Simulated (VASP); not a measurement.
# NbSi in VASP: a series of runs

Aim: see how the results for NbSi move with the level of theory and the settings. Levels: PBE, r2SCAN. Tasks: single point.

Everything below comes from runs of VASP 6.6.1. Logs are shortened: lines on timing, memory, paths and dates and some standing lists are left out, and cuts for length are marked.

## 1. The cell of the first run

The structure is cubic, space group Pm-3m (No. 221). The conventional cell has a = 3.218 Å, b = 3.218 Å, c = 3.218 Å, α = 90.00°, β = 90.00°, γ = 90.00°. Nb (site symmetry m-3m) has 8 Si at 2.79 Å and 6 Nb at 3.22 Å within 3.7 Å. Si (site symmetry m-3m) has 8 Nb at 2.79 Å and 6 Si at 3.22 Å within 3.7 Å.

## 2. Single point, PBE (volume scaled by 1.06)

Contents of INCAR:

```
PREC     = Accurate       # precision mode
ENCUT    = 520            # plane-wave cutoff, eV
EDIFF    = 1E-7           # SCF threshold, eV
ISMEAR   = -1             # smearing method
SIGMA    = 0.05           # smearing width, eV
LREAL    = F              # projectors in reciprocal space
LASPH    = T              # aspherical terms in the spheres
NELM     = 80             # most SCF steps
ALGO     = Normal         # electronic algorithm
ISIF     = 2              # what is computed and relaxed
LWAVE    = F              # write WAVECAR
LCHARG   = T              # write CHGCAR
GGA      = PE             # functional
LELF     = T              # ELF
LVHAR    = T            
NBANDS   = 16             # bands
```

Contents of KPOINTS:

```
Automatic mesh
0
Gamma
  8 8 8
```

Contents of POSCAR:

```
NbSi
1.0
    3.2183466972      0.0000000000      0.0000000000
    0.0000000000      3.2183466972      0.0000000000
    0.0000000000      0.0000000000      3.2183466972
Nb Si
1 1
Direct
    0.0000000000      0.0000000000      0.0000000000
    0.5000000000      0.5000000000      0.5000000000
```

Potentials or basis: VASP PAW PBE potentials, release 64 (Nb_sv, Si).

Command:

```console
$ cat potpaw_PBE.64/Nb_sv/POTCAR potpaw_PBE.64/Si/POTCAR > POTCAR
$ mpirun -np 1 vasp_std > vasp.out
```

OUTCAR:

```text
PREC = Accurate
   ENCUT = 520
   EDIFF = 1E-7
   ISMEAR = -1
   LREAL = F
   LASPH = T
   NELM = 80
   ISIF = 2
   GGA = PE

 ion  position               nearest neighbor table
   1  0.000  0.000  0.000-   2 2.79   2 2.79   2 2.79   2 2.79   2 2.79   2 2.79   2 2.79   2 2.79

   2  0.500  0.500  0.500-   1 2.79   1 2.79   1 2.79   1 2.79   1 2.79   1 2.79   1 2.79   1 2.79

  LATTYP: Found a simple cubic cell.
 ALAT       =     3.2183466972

  Lattice vectors:

 A1 = (   3.2183466972,   0.0000000000,   0.0000000000)
 A2 = (   0.0000000000,   3.2183466972,   0.0000000000)
 A3 = (   0.0000000000,   0.0000000000,   3.2183466972)

Analysis of symmetry for initial positions (statically):
=====================================================================
 Subroutine PRICEL returns:
 Original cell was already a primitive cell.

 Routine SETGRP: Setting up the symmetry group for a
 simple cubic supercell.

 Subroutine GETGRP returns: Found 48 space group operations
 (whereof 48 operations were pure point group operations)
 out of a pool of 48 trial point group operations.

The static configuration has the point symmetry O_h .

Analysis of symmetry for dynamics (positions and initial velocities):
=====================================================================
 Subroutine PRICEL returns:
 Original cell was already a primitive cell.

 Routine SETGRP: Setting up the symmetry group for a
 simple cubic supercell.

 Subroutine GETGRP returns: Found 48 space group operations
 (whereof 48 operations were pure point group operations)
 out of a pool of 48 trial point group operations.

The dynamic configuration has the point symmetry O_h .

 Subroutine INISYM returns: Found 48 space group operations
 (whereof 48 operations are pure point group operations),
 and found     1 'primitive' translations

----------------------------------------------------------------------------------------

                                     Primitive cell

  volume of cell :      33.3348

  direct lattice vectors                    reciprocal lattice vectors
     3.218346697  0.000000000  0.000000000     0.310718544  0.000000000  0.000000000
     0.000000000  3.218346697  0.000000000     0.000000000  0.310718544  0.000000000
     0.000000000  0.000000000  3.218346697     0.000000000  0.000000000  0.310718544

  length of vectors
     3.218346697  3.218346697  3.218346697     0.310718544  0.310718544  0.310718544

  position of ions in fractional coordinates (direct lattice)
     0.000000000  0.000000000  0.000000000
     0.500000000  0.500000000  0.500000000

  ion indices of the primitive-cell ions
   primitive index   ion index
                 1           1
                 2           2

----------------------------------------------------------------------------------------

 KPOINTS: Automatic mesh

Automatic generation of k-mesh.
 Grid dimensions read from file:
 generate k-points for:    8    8    8

 Generating k-lattice:

  Cartesian coordinates                     Fractional coordinates (reciprocal lattice)
     0.038839818  0.000000000  0.000000000     0.125000000  0.000000000  0.000000000
     0.000000000  0.038839818  0.000000000     0.000000000  0.125000000  0.000000000
     0.000000000  0.000000000  0.038839818     0.000000000  0.000000000  0.125000000

  Length of vectors
     0.038839818  0.038839818  0.038839818

  Shift w.r.t. Gamma in fractional coordinates (k-lattice)
     0.000000000  0.000000000  0.000000000

 Subroutine IBZKPT returns following result:
 ===========================================

 Found     35 irreducible k-points:

 Following reciprocal coordinates:
            Coordinates               Weight
  0.000000  0.000000  0.000000      1.000000
  0.125000  0.000000  0.000000      6.000000
  0.250000  0.000000  0.000000      6.000000
  0.375000  0.000000  0.000000      6.000000
  0.500000  0.000000  0.000000      3.000000
  0.125000  0.125000  0.000000     12.000000
[... 16 lines left out ...]
  0.375000  0.375000  0.125000     24.000000
  0.500000  0.375000  0.125000     24.000000
 [... further k-points ...]
   k-points           NKPTS =     35   k-points in BZ     NKDIM =     35   number of bands    NBANDS=     16
   number of dos      NEDOS =    301   number of ions     NIONS =      2
   total plane-waves  NPLWV =  13824
   dimension x,y,z NGX =    24 NGY =   24 NGZ =   24
   dimension x,y,z NGXF=    48 NGYF=   48 NGZF=   48
   ions per type =               1   1
   NGX,Y,Z   is equivalent  to a cutoff of  12.40, 12.40, 12.40 a.u.
   NGXF,Y,Z  is equivalent  to a cutoff of  24.79, 24.79, 24.79 a.u.
 SYSTEM =  unknown system
   PREC   = accura    normal or accurate (medium, high low for compatibility)
   ISTART =      0    job   : 0-new  1-cont  2-samecut
   ICHARG =      2    charge: 1-file 2-atom 10-const
   ISPIN  =      1    spin polarized calculation?
   LNONCOLLINEAR =      F non collinear calculations
[... 23 lines left out ...]
     AMIX     =   0.40;   BMIX     =  1.00
     AMIX_MAG =   1.60;   BMIX_MAG =  1.00
  volume/ion in A,a.u.               =      16.67       112.48
  Fermi-wavevector in a.u.,A,eV,Ry     =   1.307952  2.471670 23.275992  1.710737
  Thomas-Fermi vector in A             =   2.438651
   LORBIT       =      0    0 simple, 1 ext, 2 COOP (PROOUT), +10 PAW based schemes
   GGA     = PE    functional components
   LHFCALC =     F    Hartree Fock is set to
   AEXX    =    0.0000 exact exchange contribution
   IVDW    =     0    specifies the selected vdW correction
   LEPSILON=     F    determine dielectric tensor
   LRPA    =     F    only Hartree local field effects (RPA)
 non-spin polarized calculation
  energy-cutoff  :      520.00
  volume of cell :       33.33
 maximum number of plane-waves:       912
 NGX is ok and might be reduce to    24
   NGX = 11   NGY = 11   NGZ = 11

 number of electron      16.9999999 magnetization

 Free energy of the ion-electron system (eV)
  ---------------------------------------------------
  ext. energy  EPLUGINS =         0.00000000
  ---------------------------------------------------
  free energy    TOTEN  =       -15.96727223 eV

  energy without entropy =      -15.94526308  energy(sigma->0) =      -15.95626766

 E-fermi :  10.3490     XC(G=0): -11.7947

 val. band max:       10.3357694570   @ k =   0.5000   0.2500   0.2500
 cond. band min:      10.3502847142   @ k =   0.3750   0.2500   0.2500
 fundamental gap:      0.0145152572
 Fermi energy:        10.3489849631

 k-point     1 :       0.0000    0.0000    0.0000
  band No.  band energies     occupation
      1     -44.4084      2.00000
      2     -20.3270      2.00000
      3     -20.3270      2.00000
      4     -20.3270      2.00000
      5      -0.3743      2.00000
      6       7.9498      2.00000
[... 8 lines left out ...]
     15      20.1774      0.00000
     16      20.1774      0.00000

 k-point     2 :       0.1250    0.0000    0.0000
  band No.  band energies     occupation
      1     -44.4044      2.00000
      2     -20.3795      2.00000
      3     -20.3222      2.00000
      4     -20.3222      2.00000
      5      -0.1225      2.00000
      6       7.8008      2.00000
[... 8 lines left out ...]
     15      19.4204      0.00000
     16      21.0540      0.00000

 k-point     3 :       0.2500    0.0000    0.0000
  band No.  band energies     occupation
      1     -44.3948      2.00000
      2     -20.5043      2.00000
      3     -20.3107      2.00000
      4     -20.3107      2.00000
      5       0.5949      2.00000
      6       6.9024      2.00000
[... 8 lines left out ...]
     15      19.6654      0.00000
     16      23.1072      0.00000

 k-point     4 :       0.3750    0.0000    0.0000
  band No.  band energies     occupation
      1     -44.3851      2.00000
      2     -20.6266      2.00000
      3     -20.2992      2.00000
      4     -20.2992      2.00000
      5       1.6560      2.00000
      6       5.3744      2.00000
[... 8 lines left out ...]
     15      19.4791      0.00000
     16      20.9192      0.00000
[... 324 lines left out ...]
 k-point    22 :       0.5000    0.2500    0.1250
  band No.  band energies     occupation
      1     -44.3642      2.00000
      2     -20.6422      2.00000
      3     -20.4550      2.00000
      4     -20.3268      2.00000
      5       2.6813      2.00000
      6       5.6193      2.00000
[... 8 lines left out ...]
     15      19.6911      0.00000
     16      20.6474      0.00000

 k-point    23 :       0.3750    0.3750    0.1250
  band No.  band energies     occupation
      1     -44.3588      2.00000
      2     -20.5793      2.00000
      3     -20.5734      2.00000
      4     -20.3200      2.00000
      5       2.6293      2.00000
      6       6.5570      2.00000
[... 8 lines left out ...]
     15      20.5596      0.00000
     16      22.2134      0.00000

 k-point    24 :       0.5000    0.3750    0.1250
  band No.  band energies     occupation
      1     -44.3549      2.00000
      2     -20.6234      2.00000
      3     -20.5689      2.00000
      4     -20.3151      2.00000
      5       2.7958      2.00000
      6       6.5463      2.00000
[... 8 lines left out ...]
     15      20.5412      0.00000
     16      21.5944      0.00000

 [... further k-points ...]
[... 5 lines left out ...]
  --------------------------------------------------------------------------------------
  -------------------------------------------------------------------------------------
  Total       -1.8429455     -1.8429455     -1.8429455      0.0000000     -0.0000000      0.0000000
  in kB      -88.5777390    -88.5777390    -88.5777390      0.0000000     -0.0000000      0.0000000
  external PRESSURE =     -88.5777390 kB  Pullay stress =       0.0000000 kB

 VOLUME and BASIS-vectors are now :
 -----------------------------------------------------------------------------
  energy-cutoff  :      520.00
  volume of cell :       33.33
      direct lattice vectors                 reciprocal lattice vectors
     3.218346697  0.000000000  0.000000000     0.310718544  0.000000000  0.000000000
     0.000000000  3.218346697  0.000000000     0.000000000  0.310718544  0.000000000
     0.000000000  0.000000000  3.218346697     0.000000000  0.000000000  0.310718544

 POSITION                                       TOTAL-FORCE (eV/Angst)
 -----------------------------------------------------------------------------------
      0.00000      0.00000      0.00000         0.000000      0.000000      0.000000
      1.60917      1.60917      1.60917         0.000000      0.000000      0.000000
 -----------------------------------------------------------------------------------
    total drift:                               -0.000000      0.000000      0.000000

  FREE ENERGIE OF THE ION-ELECTRON SYSTEM (eV)
  ---------------------------------------------------
  free  energy   TOTEN  =       -15.9672722342 eV

  energy  without entropy=      -15.9452630840  energy(sigma->0) =      -15.95626766
```

Wall time 11 s (1 thread of Intel Xeon Platinum 8259CL at 2.50GHz (Skylake/Cascade Lake), shared host); peak memory 0.14 GiB.

Results:

| Item | Value |
| --- | --- |
| Free energy | -15.9673 eV |
| Pressure | -8.9 GPa |

Caveat: the cell differs from its parent crystal (volume scaled by 1.06).

## 3. Single point, PBE

This run uses another cell than the first one, of 15.72 Å³/atom, 0.943 times its volume.

Contents of INCAR:

```
SYSTEM = NbSi
PREC = Accurate ; ENCUT = 520
EDIFF = 1E-6 ; ISMEAR = -1
SIGMA = 0.03 ; LREAL = .FALSE.
LASPH = .TRUE. ; NELM = 60
ALGO = Normal ; ISIF = 2
LWAVE = .FALSE. ; LCHARG = .FALSE.
GGA = PE ; NBANDS = 16
```

Contents of KPOINTS:

```
regular mesh
0
G
  5 5 5
  0 0 0
```

Contents of POSCAR:

```
NbSi
1.0
    3.1564400000      0.0000000000      0.0000000000
    0.0000000000      3.1564400000      0.0000000000
    0.0000000000      0.0000000000      3.1564400000
Nb Si
1 1
Direct
    0.0000000000      0.0000000000      0.0000000000
    0.5000000000      0.5000000000      0.5000000000
```

Potentials or basis: VASP PAW PBE potentials, release 64 (Nb_sv, Si).

Command:

```console
$ cat potpaw_PBE.64/Nb_sv/POTCAR potpaw_PBE.64/Si/POTCAR > POTCAR
$ mpirun -np 1 vasp_std > vasp.out
```

Run time: 2.3 s. Hardware: 1 thread of Intel Xeon 6975P-C (Granite Rapids), shared host; peak memory 0.13 GiB.

Results (log left out):

- Free energy: -16.0692 eV
- Pressure: -1.1 GPa

Levels at points of the mesh, in eV from the Fermi level:
```csv
k point,band 6,band 7,band 8,band 9,band 10,band 11
"(0.00, 0.00, 0.00)",-2.76,-2.76,2.15,2.15,2.15,2.31
```

Caveat: the k points lie up to 0.40 Å⁻¹ apart.

## 4. Single point, PBE (atoms moved at random)

Contents of INCAR:

```
PREC = Accurate ; ENCUT = 520
EDIFF = 1E-7 ; ISMEAR = -1
SIGMA = 0.05 ; LREAL = F
LASPH = T ; NELM = 60
ALGO = Normal ; ISIF = 2
LWAVE = F ; LCHARG = F
GGA = PE ; NBANDS = 16
```

Contents of KPOINTS:

```
regular mesh
0
Gamma
  8 8 8
```

Contents of POSCAR:

```
NbSi
1.0
    3.1564400000      0.0000000000      0.0000000000
    0.0000000000      3.1564400000      0.0000000000
    0.0000000000      0.0000000000      3.1564400000
Nb Si
1 1
Direct
   -0.0081220000     -0.0041090000     -0.0158380000
    0.4928710000      0.5132360000      0.4871190000
```

Command:

```console
$ cat potpaw_PBE.64/Nb_sv/POTCAR potpaw_PBE.64/Si/POTCAR > POTCAR
$ mpirun -np 1 vasp_std > vasp.out
```

Run time: 69 s. Hardware: 1 thread of Intel Xeon Platinum 8375C at 2.90GHz (Ice Lake), shared host; peak memory 0.24 GiB.

Results (log left out):

* Free energy: -16.0153 eV
* Pressure: -0.1 GPa
* Largest force: 0.295 eV/Å

Forces on the atoms (eV/Å):
```
Nb   0.017  0.290  0.050
Si  -0.017 -0.290 -0.050
```

Stress tensor (GPa, compression positive):
```
 0.07  0.02  0.00
 0.02 -0.55  0.07
 0.00  0.07  0.06
```

Levels at points of the mesh, in eV from the Fermi level:
```tsv
k point	band 5	band 6	band 7	band 8	band 9	band 10	band 11	band 12	band 13	band 14
(0.00, 0.00, 0.00)	-11.06	-2.64	-2.64	2.20	2.20	2.26	2.50	2.55	2.56	9.44
(0.50, 0.00, 0.00)	-7.98	-6.28	-1.49	-1.07	-1.06	2.73	4.20	5.39	8.65	8.77
(0.00, 0.50, 0.00)	-7.99	-6.28	-1.49	-1.06	-1.06	2.73	4.21	5.42	8.69	8.70
(0.00, 0.00, 0.50)	-7.98	-6.28	-1.49	-1.07	-1.06	2.73	4.20	5.39	8.65	8.76
(0.50, 0.50, 0.00)	-7.99	-2.90	-2.88	-2.15	0.31	0.33	4.18	4.57	4.74	6.54
(0.00, 0.50, 0.50)	-7.99	-2.90	-2.88	-2.15	0.31	0.33	4.18	4.58	4.73	6.54
(0.50, 0.00, 0.50)	-7.99	-2.88	-2.88	-2.16	0.34	0.34	4.18	4.40	4.92	6.53
(0.50, 0.50, 0.50)	-5.10	-5.07	-5.07	-3.87	3.86	3.86	3.88	4.32	4.32	8.25
```

Caveat: the cell differs from its parent crystal (atoms moved at random).

## 5. Single point, PBE (atoms moved at random)

Contents of INCAR:

```
SYSTEM = NbSi
PREC = Accurate
ENCUT = 520
EDIFF = 1E-6
ISMEAR = -1
SIGMA = 0.05
LREAL = .False.
LASPH = .True.
NELM = 100
ALGO = Normal
ISIF = 2
LWAVE = .False.
LCHARG = .True.
GGA = PE
LELF = .True.
LVHAR = .True.
NBANDS = 16
```

Contents of KPOINTS:

```
regular mesh
0
Gamma
  8 8 8
  0 0 0
```

POSCAR is that of step 4.

Command:

```console
$ cat potpaw_PBE.64/Nb_sv/POTCAR potpaw_PBE.64/Si/POTCAR > POTCAR
$ mpirun -np 1 vasp_std > vasp.out
```

Wall time 1.7 min (1 thread of Intel Xeon 8259CL, shared host); peak memory 0.24 GiB.

Results (log left out):

- Free energy: -16.0153 eV
- Pressure: -0.1 GPa
- Largest force: 0.295 eV/Å

Forces in eV/Å, atoms in the order of the input:
```
Nb   0.017  0.290  0.050
Si  -0.017 -0.290 -0.050
```

Stress tensor (GPa, compression positive):
```
 0.10  0.02  0.00
 0.02 -0.53  0.07
 0.00  0.07  0.08
```

Levels at points of the mesh, in eV from the Fermi level:
```csv
k point,band 7,band 8,band 9,band 10,band 11,band 12
"(0.00, 0.00, 0.00)",-2.64,2.20,2.20,2.26,2.50,2.55
"(0.50, 0.00, 0.00)",-1.49,-1.07,-1.06,2.73,4.20,5.39
"(0.00, 0.50, 0.00)",-1.49,-1.06,-1.06,2.73,4.21,5.42
"(0.00, 0.00, 0.50)",-1.49,-1.07,-1.06,2.73,4.20,5.39
"(0.50, 0.50, 0.00)",-2.88,-2.15,0.31,0.33,4.18,4.57
"(0.00, 0.50, 0.50)",-2.88,-2.15,0.31,0.33,4.18,4.58
"(0.50, 0.00, 0.50)",-2.88,-2.16,0.34,0.34,4.18,4.40
"(0.50, 0.50, 0.50)",-5.07,-3.87,3.86,3.86,3.88,4.32
```

Caveat: the cell differs from its parent crystal (atoms moved at random).

## 6. Single point, r2SCAN

This run uses another cell than the first one, of 15.55 Å³/atom, 0.933 times its volume.

Contents of POSCAR:

```
NbSi
1.0
    3.1445500738      0.0000000000      0.0000000000
    0.0000000000      3.1445500738      0.0000000000
    0.0000000000      0.0000000000      3.1445500738
Nb Si
1 1
Direct
    0.0000000000      0.0000000000      0.0000000000
    0.5000000000      0.5000000000      0.5000000000
```

Contents of INCAR.step1:

```
PREC = Accurate ; ENCUT = 520
ISMEAR = -1 ; SIGMA = 0.05
LREAL = False ; LASPH = True
NELM = 100 ; NBANDS = 16
GGA = PE ; ALGO = Normal
EDIFF = 1E-4 ; LWAVE = True
LCHARG = False
```

Contents of INCAR.step2:

```
PREC = Accurate ; ENCUT = 520
EDIFF = 1E-6 ; ISMEAR = -1
SIGMA = 0.05 ; LREAL = False
LASPH = True ; NELM = 100
ALGO = Normal ; ISIF = 2
LWAVE = False ; LCHARG = False
METAGGA = R2SCAN ; LMIXTAU = True
NBANDS = 16 ; ISTART = 1
```

Contents of KPOINTS:

```
Automatic mesh
0
Gamma
  8 8 8
```

Potentials or basis: VASP PAW PBE potentials, release 64 (Nb_sv, Si).

Command:

```console
$ cat potpaw_PBE.64/Nb_sv/POTCAR potpaw_PBE.64/Si/POTCAR > POTCAR
$ cp INCAR.step1 INCAR
$ mpirun -np 1 vasp_std > vasp.out
$ cp INCAR.step2 INCAR
$ mpirun -np 1 vasp_std > vasp.out
```

Run time: 76 s. Hardware: 1 thread of AMD EPYC 7R13, shared host; peak memory 0.12 GiB.

The run converged. Its results:

```
Free energy : -33.9058 eV
Pressure    : -0.2 GPa
```

Levels at points of the mesh, in eV from the Fermi level:
```csv
k point,band 5,band 6,band 7,band 8,band 9,band 10,band 11,band 12
"(0.00, 0.00, 0.00)",-11.83,-2.90,-2.90,2.48,2.48,2.48,2.61,2.61
"(0.50, 0.00, 0.00)",-8.51,-6.79,-1.64,-1.11,-1.11,2.98,4.46,5.52
"(0.50, 0.50, 0.00)",-8.48,-3.23,-3.23,-2.35,0.39,0.39,4.42,5.03
"(0.50, 0.50, 0.50)",-5.50,-5.50,-5.50,-3.95,4.00,4.00,4.00,4.57
```

Caveat: the PAW data sets were made with another functional, which shifts forces and pressure a little.

## 7. The runs side by side

```csv
level,cell,k mesh,smearing,gap on the mesh (eV),pressure (GPa)
PBE,"a = 3.218 Å, 2 atoms",8 × 8 × 8,fermi-dirac 0.05 eV,none,-8.9
PBE,"a = 3.156 Å, 2 atoms",5 × 5 × 5,fermi-dirac 0.03 eV,none,-1.1
PBE,"a = 3.156 Å, 2 atoms",8 × 8 × 8,fermi-dirac 0.05 eV,none,-0.1
r2SCAN,"a = 3.145 Å, 2 atoms",8 × 8 × 8,fermi-dirac 0.05 eV,none,-0.2
```

Alike in all rows: task single point; potentials or basis VASP PAW PBE potentials, release 64 (Nb_sv, Si); no spin polarisation; cutoff (eV) 520.

Caveats: some runs use coarse meshes; the PAW data sets were made with another functional, which shifts forces and pressure a little (some runs).

Total energies depend on the potentials used, so only differences within one code and one set of settings carry meaning.
